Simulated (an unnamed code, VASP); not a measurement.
## Ni in VASP and in the unnamed code

File INCAR:

```
PREC = Accurate
ENCUT = 520
EDIFF = 1E-6
ISMEAR = -1
SIGMA = 0.05
LREAL = False
LASPH = True
NELM = 150
ALGO = Normal
ISIF = 2
LWAVE = False
LCHARG = False
ISPIN = 2
MAGMOM = 0.671 0.671
LORBIT = 11
LMAXMIX = 4
GGA = PS
NBANDS = 21
```

Contents of KPOINTS:

```
Automatic mesh
0
Gamma
  17 17 9
```

POSCAR

```
Ni
1.0
    2.3455097836      0.0000000000      0.0000000000
   -1.1727548918      2.0312710574      0.0000000000
    0.0000000000      0.0000000000      3.8467959639
Ni
2
Direct
    0.3333333333      0.6666666667      0.2500000000
    0.6666666667      0.3333333333      0.7500000000
```

Input for the unnamed code:

```yaml
crystal:
  lattice:
    - [2.3455097836, 0.0, 0.0]
    - [-1.1727548918, 2.0312710574, 0.0]
    - [0.0, 0.0, 3.8467959639]
  atoms:
    - { symbol: Ni, position: [0.3333333333, 0.6666666667, 0.25], spin: 0.671 }
    - { symbol: Ni, position: [0.6666666667, 0.3333333333, 0.75], spin: 0.671 }
hamiltonian:
  xc: pbesol
  pseudopotentials:
    kind: paw
    paw:
      Ni: "pseudopotentials/Ni.paw"
basis:
  ecutwfc: 420
  fft_grid_basis: typed
kpoints:
  mp_grid: { grid: [17, 17, 9], shift: [0, 0, 0] }
magnetization:
  spin_polarized: true
scf:
  occupations: { method: fermi_dirac, width: 0.05 }
  lower_state_search: "off"
output:
  stress: true
```

Alike in both runs: task single point; functional PBEsol; k mesh 17 × 17 × 9; occupations fermi-dirac, width 0.05 eV; collinear spin.

|  | VASP | unnamed code |
| --- | --- | --- |
| version | VASP 6.6.1 | unnamed code |
| potentials or method | VASP PAW PBE potentials, release 64 (Ni) | plane waves (420 eV) with PAW, scalar-relativistic |
| plane-wave cutoff (eV) | 520 | 420 |
| valence electrons in the cell | 20 | 36 |

|  | VASP | unnamed code | unnamed code less VASP |
| --- | --- | --- | --- |
| net moment per atom (μB) | 0.58 | 0.59 | +0.012 |
| size of the moment on the site where the two differ most (μB) | 0.58 | 0.62 | +0.044 |

VASP's potentials were made for PBE, not for PBEsol, and the unnamed code warns of the same on its side. Site moments also hang on the region over which each program counts them. VASP's potentials hold 20 valence electrons a cell and the unnamed code's 36, so a difference there can come from the potentials and not from the codes.
